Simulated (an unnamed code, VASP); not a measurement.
## Mo4C3 in VASP and in the unnamed code

```
Mo C
1.0
     4.53880    0.00000    0.00000
    -2.26940    3.93072    0.00000
     0.00000    0.00000    4.70333
Mo C
4 3
Direct
  0.33333 0.66667 0.00000
  0.66667 0.33333 0.00000
  0.00000 0.00000 0.25588
  0.00000 0.00000 0.74412
  0.42281 0.00000 0.50000
  0.00000 0.42281 0.50000
  0.57719 0.57719 0.50000
```

Alike in both runs: functional PBE; k mesh 12 × 12 × 8; occupations gaussian, width 0.1 eV; no spin polarisation.

The unnamed code relaxed the structure, and its values are those at the end. VASP's run is a single point on that final structure, the one shown.

```csv
,VASP,unnamed code
version,VASP 6.6.1,unnamed code
potentials or method,"VASP PAW PBE potentials, release 64 (Mo_sv, C)","scalar-relativistic, plane waves, PAW"
plane-wave cutoff (eV),520,420
valence electrons in the cell,68,68
```

```tsv
	VASP	unnamed code	unnamed code less VASP
gap on the k mesh at the Fermi level (eV)	none	none	-
pressure (GPa)	0.5	0.0	-0.57
rms of the force components (eV/Å)	0.019	0.002	-0.0171
```

A gap of «none» marks a metal or a gap that the smearing closes.

Cost of the runs:

- unnamed code: 82 s of wall time on 1 thread of an Intel Xeon 6975P-C (Granite Rapids), started by `dft run input.yaml --threads 1 --pin off --max-ram 2560MiB --backend cpu --events-out ev --progress --plain --runs-dir out`.

Each run was timed once on a host shared with other jobs, which can slow it. The unnamed code's time covers its whole relaxation, of 6 steps. The unnamed code was a development build. These times show the scale of the cost.
